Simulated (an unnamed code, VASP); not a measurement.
Al2Ru: VASP beside the unnamed code

```xyz
3
Lattice="-1.5841 1.5841 4.1484 1.5841 -1.5841 4.1484 1.5841 1.5841 -4.1484" Properties=species:S:1:pos:R:3 pbc="T T T"
Al    0.0000    0.0000    5.4682
Al    0.0000    0.0000    2.8286
Ru    0.0000    0.0000    0.0000
```

Alike in both runs: task single point; functional PBEsol; k mesh 22 × 22 × 22; occupations gaussian, width 0.15 eV; no spin polarisation.

|  | VASP | unnamed code |
| --- | --- | --- |
| version | VASP 6.6.1 | unnamed code |
| potentials or method | VASP PAW PBE potentials, release 64 (Al, Ru_pv) | scalar-relativistic, plane waves, PAW |
| plane-wave cutoff (eV) | 520 | 420 |
| valence electrons in the cell | 20 | 22 |

|  | VASP | unnamed code | unnamed code less VASP |
| --- | --- | --- | --- |
| gap on the k mesh at the Fermi level (eV) | none | none | - |
| pressure (GPa) | -2.2 | -2.3 | -0.05 |
| traceless stress, the component that is largest in VASP (GPa) | 4.29 | 4.28 | -0.012 |
| rms of the force components (eV/Å) | 0.102 | 0.101 | -0.0004 |

VASP's potentials were made for PBE, not for PBEsol. Atom by atom the forces differ by 0.000 eV/Å (rms over components). A gap of «none» marks a metal or a gap that the smearing closes. VASP's potentials hold 20 valence electrons a cell and the unnamed code's 22, so a difference there can come from the potentials and not from the codes.

Run times:

|  | VASP | unnamed code |
| --- | --- | --- |
| wall time | not given | 8.2 s |
| run on | 1 core | 2 threads |
| processor | Intel Xeon 8259CL | Intel Xeon Platinum 8488C (Sapphire Rapids) |
| launch command | `mpirun -np 1 vasp_std > vasp.out` | `dft run input.yaml --threads 2 --pin off --max-ram 5120MiB --backend cpu --events-out ev --progress --plain --runs-dir out` |

Each run was timed once on a shared host, so it is rough. A time includes anything else that the run computed. The unnamed code was a development build.
